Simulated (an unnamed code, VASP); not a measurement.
## Two plane-wave programs on KReSe2

```
K Re Se
1.0
     2.01622    1.16407    7.31966
    -2.01622    1.16407    7.31966
     0.00000   -2.32813    7.31966
K Re Se
1 1 2
Cartesian
  0.0000 0.0000 10.9795
  0.0000 0.0000 0.0000
  0.0000 0.0000 5.8565
  0.0000 0.0000 16.1025
```

Alike in both runs: task single point; functional PBE; k mesh 8 × 8 × 8; occupations fermi-dirac, width 0.05 eV; no spin polarisation.

```csv
,VASP,unnamed code
version,VASP 6.6.1,unnamed code
potentials or method,"VASP PAW PBE potentials, release 64 (K_sv, Re, Se)",unnamed-code PAW
plane-wave cutoff (eV),520,420
valence electrons in the cell,28,56
```

```csv
,VASP,unnamed code,unnamed code less VASP
gap on the k mesh at the Fermi level (eV),none,none,-
pressure (GPa),-8.5,-8.6,-0.03
"traceless stress, the component that is largest in VASP (GPa)",0.22,0.22,-0.003
rms of the force components (eV/Å),0.860,0.854,-0.0062
```

Atom by atom the forces differ by 0.006 eV/Å (rms over components). A gap of «none» marks a metal or a gap that the smearing closes. VASP's potentials hold 28 valence electrons a cell and the unnamed code's 56, so a difference there can come from the potentials and not from the codes.

Neither program's run includes spin-orbit coupling.

Time and hardware:

- unnamed code: 8.4 s of wall time on 2 threads of an Arm Neoverse V2, started by `dft run input.yaml --threads 2 --pin off --max-ram 5120MiB --backend cpu --events-out ev --progress --plain --runs-dir out`.

Each run was timed once on a shared host, so it is rough. A time includes anything else that the run computed. The unnamed code was a development build.
